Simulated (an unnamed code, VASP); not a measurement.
Two plane-wave programs on TiSi2

File INCAR:

```
ALGO = Normal ; EDIFF = 1E-7
EDIFFG = -0.015 ; ENCUT = 500
GGA = PE ; GGA_COMPAT = F
IBRION = 2 ; ISIF = 3
ISMEAR = 0 ; LASPH = T
LCHARG = F ; LREAL = F
LWAVE = F ; NELM = 120
NELMIN = 4 ; NSW = 80
PREC = Accurate ; SIGMA = 0.1
```

Contents of KPOINTS:

```
k-points
0
Gamma
  12 12 8
```

POSCAR

```
TiSi2
1.0
    2.2386853346     -3.8775167417      0.0000000000
   -4.4773706692      0.0000000000      0.0000000000
    0.0000000000      0.0000000000     -5.3666724014
Si Ti
4 2
Direct
    0.0000000000      1.0000000000      0.5000000000
    0.0000000000      1.0000000000      0.0000000000
    0.6666666667      0.3333333333      0.2500000000
    0.6666666667      0.3333333333      0.7500000000
    0.3333333333      0.6666666667      0.2500000000
    0.3333333333      0.6666666667      0.7500000000
```

Input for the unnamed code:

```yaml
crystal:
  lattice:
    - [2.2386853346, -3.8775167417, 0.0]
    - [-4.4773706692, 0.0, 0.0]
    - [0.0, 0.0, -5.3666724014]
  atoms:
    - { symbol: Si, position: [0.0, 1.0, 0.5] }
    - { symbol: Si, position: [0.0, 1.0, 0.0] }
    - { symbol: Ti, position: [0.3333333333, 0.6666666667, 0.25] }
    - { symbol: Ti, position: [0.3333333333, 0.6666666667, 0.75] }
    - { symbol: Si, position: [0.6666666667, 0.3333333333, 0.25] }
    - { symbol: Si, position: [0.6666666667, 0.3333333333, 0.75] }
basis:
  ecutwfc: 420
kpoints:
  mp_grid: { grid: [12, 12, 8] }
hamiltonian:
  xc: pbe
scf:
  occupations: { method: gaussian, width: 0.1 }
output:
  forces: true
  stress: true
  eigenvalues: true
relax:
  adjacent_minimum: "off"
  f_tol: 0.015
  max_steps: 60
  cell: { stress_tol: 0.15 }
```

Alike in both runs: task relaxation of cell and atoms; functional PBE; k mesh 12 × 12 × 8; occupations gaussian, width 0.1 eV; no spin polarisation.

|  | VASP | unnamed code |
| --- | --- | --- |
| version | VASP 6.6.1 | unnamed code |
| potentials or method | VASP PAW PBE potentials, release 64 (Si, Ti_sv) | scalar-relativistic, plane waves, PAW |
| plane-wave cutoff (eV) | 500 | 420 |
| valence electrons in the cell | 40 | 40 |

```csv
,VASP,unnamed code,unnamed code less VASP
"gap on the k mesh at the Fermi level, each at its own relaxed structure (eV)",none,none,-
relaxed volume (Å³/atom),14.94,14.97,+0.030
```

A gap of «none» marks a metal or a gap that the smearing closes.

Run times:

- unnamed code: 50 s of wall time on 1 thread of an Intel Xeon 6975P-C (Granite Rapids), started by `dft run input.yaml --threads 1 --pin off --max-ram 2560MiB --backend cpu --events-out ev --progress --plain --runs-dir out`.

Each time is that of a single run on a host shared with other jobs, which can slow it. The unnamed code's time covers its whole relaxation, of 5 steps. The unnamed code was a development build. These times show the scale of the cost.
